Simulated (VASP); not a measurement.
# Si (Fd-3m) in VASP: a series of runs

Si is run at these levels: LDA; tasks: single point, relaxation of cell and atoms.

Everything below comes from runs of VASP 6.6.1. Logs are shortened: lines on timing, memory, paths and dates and some standing lists are left out, and cuts for length are marked.

**1. The cell of the first run**

The structure is cubic, space group Fd-3m (No. 227). The conventional cell has a = 5.402 Å, b = 5.402 Å, c = 5.402 Å, α = 90.00°, β = 90.00°, γ = 90.00°. Within 3.1 Å of Si (site symmetry -43m) lie 4 Si at 2.34 Å.

**2. Single point, LDA**

File INCAR:

```
SYSTEM = Si
  ALGO = Normal
  EDIFF = 1E-6
  ENCUT = 500
  GGA_COMPAT = .False.
  ISIF = 2
  ISMEAR = 0
  LASPH = .True.
  LCHARG = .True.
  LELF = .True.
  LREAL = .False.
  LVHAR = .True.
  LWAVE = .False.
  NBANDS = 11
  NELM = 120
  PREC = Accurate
  SIGMA = 0.02
```

File KPOINTS:

```
k-points
0
Gamma
  10 10 10
  0 0 0
```

File POSCAR:

```
Si
1.0
    0.0000000000      2.7007567216      2.7007567216
    2.7007567216      0.0000000000      2.7007567216
    2.7007567216      2.7007567216      0.0000000000
Si
2
Direct
    0.5000000000      0.5000000000      0.5000000000
    0.7500000000      0.7500000000      0.7500000000
```

Potentials or basis: VASP PAW LDA potentials, release 64 (Si).

Run with:

```sh
cat potpaw_LDA.64/Si/POTCAR > POTCAR
mpirun -np 1 vasp_std > vasp.out
```

OUTCAR:

```text
SYSTEM = Si
   EDIFF = 1E-6
   ENCUT = 500
   ISIF = 2
   ISMEAR = 0
   LASPH = .True.
   LREAL = .False.
   NELM = 120
   PREC = Accurate

 ion  position               nearest neighbor table
   1  0.500  0.500  0.500-   2 2.34   2 2.34   2 2.34   2 2.34
   2  0.750  0.750  0.750-   1 2.34   1 2.34   1 2.34   1 2.34

  LATTYP: Found a face centered cubic cell.
 ALAT       =     5.4015134432

  Lattice vectors:

 A1 = (   0.0000000000,   2.7007567216,   2.7007567216)
 A2 = (   2.7007567216,   0.0000000000,   2.7007567216)
 A3 = (   2.7007567216,   2.7007567216,   0.0000000000)

Analysis of symmetry for initial positions (statically):
=====================================================================
 Subroutine PRICEL returns:
 Original cell was already a primitive cell.

 Routine SETGRP: Setting up the symmetry group for a
 face centered cubic supercell.

 Subroutine GETGRP returns: Found 48 space group operations
 (whereof 24 operations were pure point group operations)
 out of a pool of 48 trial point group operations.

The static configuration has the point symmetry T_d .
 The point group associated with its full space group is O_h .

Analysis of symmetry for dynamics (positions and initial velocities):
=====================================================================
 Subroutine PRICEL returns:
 Original cell was already a primitive cell.

 Routine SETGRP: Setting up the symmetry group for a
 face centered cubic supercell.

 Subroutine GETGRP returns: Found 48 space group operations
 (whereof 24 operations were pure point group operations)
 out of a pool of 48 trial point group operations.

The dynamic configuration has the point symmetry T_d .
 The point group associated with its full space group is O_h .

 Subroutine INISYM returns: Found 48 space group operations
 (whereof 24 operations are pure point group operations),
 and found     1 'primitive' translations

----------------------------------------------------------------------------------------

                                     Primitive cell

  volume of cell :      39.3991

  direct lattice vectors                    reciprocal lattice vectors
     0.000000000  2.700756722  2.700756722    -0.185133298  0.185133298  0.185133298
     2.700756722  0.000000000  2.700756722     0.185133298 -0.185133298  0.185133298
     2.700756722  2.700756722  0.000000000     0.185133298  0.185133298 -0.185133298

  length of vectors
     3.819446784  3.819446784  3.819446784     0.320660279  0.320660279  0.320660279

  position of ions in fractional coordinates (direct lattice)
     0.500000000  0.500000000  0.500000000
     0.750000000  0.750000000  0.750000000

  ion indices of the primitive-cell ions
   primitive index   ion index
                 1           1
                 2           2

----------------------------------------------------------------------------------------

 KPOINTS: k-points

Automatic generation of k-mesh.
 Grid dimensions read from file:
 generate k-points for:   10   10   10

 Generating k-lattice:

  Cartesian coordinates                     Fractional coordinates (reciprocal lattice)
    -0.018513330  0.018513330  0.018513330     0.100000000  0.000000000  0.000000000
     0.018513330 -0.018513330  0.018513330     0.000000000  0.100000000  0.000000000
     0.018513330  0.018513330 -0.018513330     0.000000000  0.000000000  0.100000000

  Length of vectors
     0.032066028  0.032066028  0.032066028

  Shift w.r.t. Gamma in fractional coordinates (k-lattice)
     0.000000000  0.000000000  0.000000000

 Subroutine IBZKPT returns following result:
 ===========================================

 Found     47 irreducible k-points:

 Following reciprocal coordinates:
            Coordinates               Weight
  0.000000  0.000000  0.000000      1.000000
  0.100000  0.000000  0.000000      8.000000
  0.200000  0.000000  0.000000      8.000000
  0.300000  0.000000  0.000000      8.000000
  0.400000  0.000000  0.000000      8.000000
  0.500000  0.000000  0.000000      4.000000
[... 16 lines left out ...]
  0.300000  0.300000  0.000000      6.000000
  0.400000  0.300000  0.000000     24.000000
 [... further k-points ...]
   k-points           NKPTS =     47   k-points in BZ     NKDIM =     47   number of bands    NBANDS=     11
   number of dos      NEDOS =    301   number of ions     NIONS =      2
   total plane-waves  NPLWV =  21952
   dimension x,y,z NGX =    28 NGY =   28 NGZ =   28
   dimension x,y,z NGXF=    56 NGYF=   56 NGZF=   56
   ions per type =               2
   NGX,Y,Z   is equivalent  to a cutoff of  12.19, 12.19, 12.19 a.u.
   NGXF,Y,Z  is equivalent  to a cutoff of  24.37, 24.37, 24.37 a.u.
 SYSTEM =  Si
   PREC   = accura    normal or accurate (medium, high low for compatibility)
   ISTART =      0    job   : 0-new  1-cont  2-samecut
   ICHARG =      2    charge: 1-file 2-atom 10-const
   ISPIN  =      1    spin polarized calculation?
   LNONCOLLINEAR =      F non collinear calculations
   LSORBIT =      F    spin-orbit coupling
   LASPH  =      T    aspherical Exc in radial PAW
   ENCUT  =  500.0 eV  36.75 Ry    6.06 a.u.   6.96  6.96  6.96*2*pi/ulx,y,z
   NELM   =    120;   NELMIN=  2; NELMDL= -5     # of ELM steps
   EDIFF  = 0.1E-05   stopping-criterion for ELM
   LREAL  =      F    real-space projection
   EDIFFG = 0.1E-04   stopping-criterion for IOM
   NSW    =      0    number of steps for IOM
   IBRION =     -1    ionic relax: 0-MD 1-quasi-New 2-CG
   NFREE  =      0    steps in history (QN), initial steepest desc. (CG)
   ISIF   =      2    stress and relaxation
   ISYM   =      2    0-nonsym 1-usesym 2-fastsym
   POTIM  = 0.5000    time-step for ionic-motion
   TEBEG  =    0.0;   TEEND  =   0.0 temperature during run
   PSTRESS=    0.0 pullay stress
   NELECT =       8.0000    total number of electrons
   NUPDOWN=      -1.0000    fix difference up-down
   EMIN   =  10.00;   EMAX   =-10.00  energy-range for DOS
   EFERMI =   0.00;   METHOD = LEGACY
   ISMEAR =     0;   SIGMA  =   0.02  broadening in eV -4-tet -1-fermi 0-gaus
   EFERMI_NEDOS =   21; number of points for ismear=-14 and -15
   IALGO  =     38    algorithm
   IMIX   =      4    mixing-type and parameters
     AMIX     =   0.40;   BMIX     =  1.00
     AMIX_MAG =   1.60;   BMIX_MAG =  1.00
  volume/ion in A,a.u.               =      19.70       132.94
  Fermi-wavevector in a.u.,A,eV,Ry     =   0.962224  1.818339 12.597285  0.925874
  Thomas-Fermi vector in A             =   2.091664
   LORBIT       =      0    0 simple, 1 ext, 2 COOP (PROOUT), +10 PAW based schemes
   GGA     = CA    functional components
   LHFCALC =     F    Hartree Fock is set to
   AEXX    =    0.0000 exact exchange contribution
   IVDW    =     0    specifies the selected vdW correction
   LEPSILON=     F    determine dielectric tensor
   LRPA    =     F    only Hartree local field effects (RPA)
 non-spin polarized calculation
 Gauss-broadening in eV      SIGMA  =   0.02
  energy-cutoff  :      500.00
  volume of cell :       39.40
 maximum number of plane-waves:      1010
   NGX = 13   NGY = 13   NGZ = 13

 number of electron       8.0000001 magnetization

 Free energy of the ion-electron system (eV)
  ---------------------------------------------------
  ext. energy  EPLUGINS =         0.00000000
  ---------------------------------------------------
  free energy    TOTEN  =       -11.91903684 eV

  energy without entropy =      -11.91903684  energy(sigma->0) =      -11.91903684

 E-fermi :   6.0479     XC(G=0):  -9.6665

 val. band max:        5.9360216209   @ k =   0.0000   0.0000   0.0000
 cond. band min:       6.3881157830   @ k =   0.4000   0.4000   0.0000
 fundamental gap:      0.4520941621
 Fermi energy:         6.0478717525

 k-point     1 :       0.0000    0.0000    0.0000
  band No.  band energies     occupation
      1      -6.1323      2.00000
      2       5.9360      2.00000
      3       5.9360      2.00000
      4       5.9360      2.00000
      5       8.4669      0.00000
      6       8.4669      0.00000
      7       8.4669      0.00000
      8       9.3311      0.00000
      9      13.6720      0.00000
     10      13.6720      0.00000
     11      13.6824      0.00000

 k-point     2 :       0.1000    0.0000    0.0000
  band No.  band energies     occupation
      1      -5.9995      2.00000
      2       4.7771      2.00000
      3       5.7337      2.00000
      4       5.7337      2.00000
      5       8.4789      0.00000
      6       8.7639      0.00000
      7       8.7639      0.00000
      8      10.2435      0.00000
      9      13.2932      0.00000
     10      13.2932      0.00000
     11      14.2396      0.00000

 k-point     3 :       0.2000    0.0000    0.0000
  band No.  band energies     occupation
      1      -5.6073      2.00000
      2       2.8931      2.00000
      3       5.3482      2.00000
      4       5.3482      2.00000
      5       8.1161      0.00000
      6       9.2742      0.00000
      7       9.2742      0.00000
      8      11.9852      0.00000
      9      12.9599      0.00000
     10      12.9599      0.00000
     11      14.9177      0.00000

 k-point     4 :       0.3000    0.0000    0.0000
  band No.  band energies     occupation
      1      -4.9817      2.00000
      2       1.0844      2.00000
      3       5.0113      2.00000
      4       5.0113      2.00000
      5       7.7482      0.00000
      6       9.4324      0.00000
      7       9.4324      0.00000
      8      13.5007      0.00000
      9      13.5106      0.00000
     10      13.5106      0.00000
     11      14.7183      0.00000

 k-point     5 :       0.4000    0.0000    0.0000
  band No.  band energies     occupation
      1      -4.2188      2.00000
      2      -0.4153      2.00000
      3       4.7985      2.00000
      4       4.7985      2.00000
      5       7.5062      0.00000
      6       9.3016      0.00000
      7       9.3016      0.00000
      8      13.5984      0.00000
      9      14.9174      0.00000
     10      14.9174      0.00000
     11      15.9790      0.00000
[... 211 lines left out ...]
 k-point    21 :      -0.3000    0.2000    0.0000
  band No.  band energies     occupation
      1      -4.0315      2.00000
      2       0.1731      2.00000
      3       2.4085      2.00000
      4       4.6038      2.00000
      5       8.3221      0.00000
      6      10.4403      0.00000
      7      10.4956      0.00000
      8      12.6106      0.00000
      9      12.7190      0.00000
     10      15.4516      0.00000
     11      17.7905      0.00000

 k-point    22 :      -0.2000    0.2000    0.0000
  band No.  band energies     occupation
      1      -4.7629      2.00000
      2       1.4324      2.00000
      3       2.8631      2.00000
      4       5.0830      2.00000
      5       8.7876      0.00000
      6       9.9072      0.00000
      7      10.1944      0.00000
      8      11.6285      0.00000
      9      11.9996      0.00000
     10      16.5626      0.00000
     11      16.7531      0.00000

 k-point    23 :       0.3000    0.3000    0.0000
  band No.  band energies     occupation
      1      -4.5611      2.00000
      2       1.5092      2.00000
      3       3.6701      2.00000
      4       3.6701      2.00000
      5       6.6850      0.00000
      6       8.2322      0.00000
      7      12.5869      0.00000
      8      12.5869      0.00000
      9      15.0886      0.00000
     10      15.4266      0.00000
     11      18.2796      0.00000

 k-point    24 :       0.4000    0.3000    0.0000
  band No.  band energies     occupation
      1      -3.9388      2.00000
      2       0.4934      2.00000
      3       3.0210      2.00000
      4       3.4635      2.00000
      5       6.8732      0.00000
      6       8.0675      0.00000
      7      12.8870      0.00000
      8      13.0019      0.00000
      9      16.4424      0.00000
     10      16.7296      0.00000
     11      18.0361      0.00000

 [... further k-points ...]

------------------------ aborting loop because EDIFF is reached ----------------------------------------

  FORCE on cell =-STRESS in cart. coord.  units (eV):
  Direction    XX          YY          ZZ          XY          YZ          ZX
  --------------------------------------------------------------------------------------
  -------------------------------------------------------------------------------------
  Total        0.0172782      0.0172782      0.0172782      0.0000000      0.0000000     -0.0000000
  in kB        0.7026222      0.7026222      0.7026222      0.0000000      0.0000000     -0.0000000
  external PRESSURE =       0.7026222 kB  Pullay stress =       0.0000000 kB

 VOLUME and BASIS-vectors are now :
 -----------------------------------------------------------------------------
  energy-cutoff  :      500.00
  volume of cell :       39.40
      direct lattice vectors                 reciprocal lattice vectors
     0.000000000  2.700756722  2.700756722    -0.185133298  0.185133298  0.185133298
     2.700756722  0.000000000  2.700756722     0.185133298 -0.185133298  0.185133298
     2.700756722  2.700756722  0.000000000     0.185133298  0.185133298 -0.185133298

 POSITION                                       TOTAL-FORCE (eV/Angst)
 -----------------------------------------------------------------------------------
      2.70076      2.70076      2.70076        -0.000000     -0.000000     -0.000000
      4.05114      4.05114      4.05114         0.000000      0.000000      0.000000
 -----------------------------------------------------------------------------------
    total drift:                                0.000000      0.000000     -0.000000

  FREE ENERGIE OF THE ION-ELECTRON SYSTEM (eV)
  ---------------------------------------------------
  free  energy   TOTEN  =       -11.9190368370 eV

  energy  without entropy=      -11.9190368370  energy(sigma->0) =      -11.91903684
```

Wall time 12 s (1 thread of Intel Xeon (Emerald Rapids), shared host); peak memory 0.14 GiB.

What came out:

```yaml
Free_energy: -11.9190 eV
Pressure: 0.1 GPa
Band_gap_on_the_k_mesh: 0.45 eV (least direct gap 2.53 eV)
```

Levels at points of the mesh, in eV from the valence-band top:
```csv
k point,band 1,band 2,band 3,band 4,band 5,band 6,band 7,band 8,band 9
"(0.00, 0.00, 0.00)",-12.07,0.00,0.00,0.00,2.53,2.53,2.53,3.40,7.74
"(0.50, 0.00, 0.00)",-9.69,-7.07,-1.21,-1.21,1.49,3.29,3.29,7.54,10.56
"(0.50, 0.50, 0.00)",-7.87,-7.87,-2.90,-2.90,0.57,0.57,10.12,10.12,10.97
```

[end of part 1 of 2]
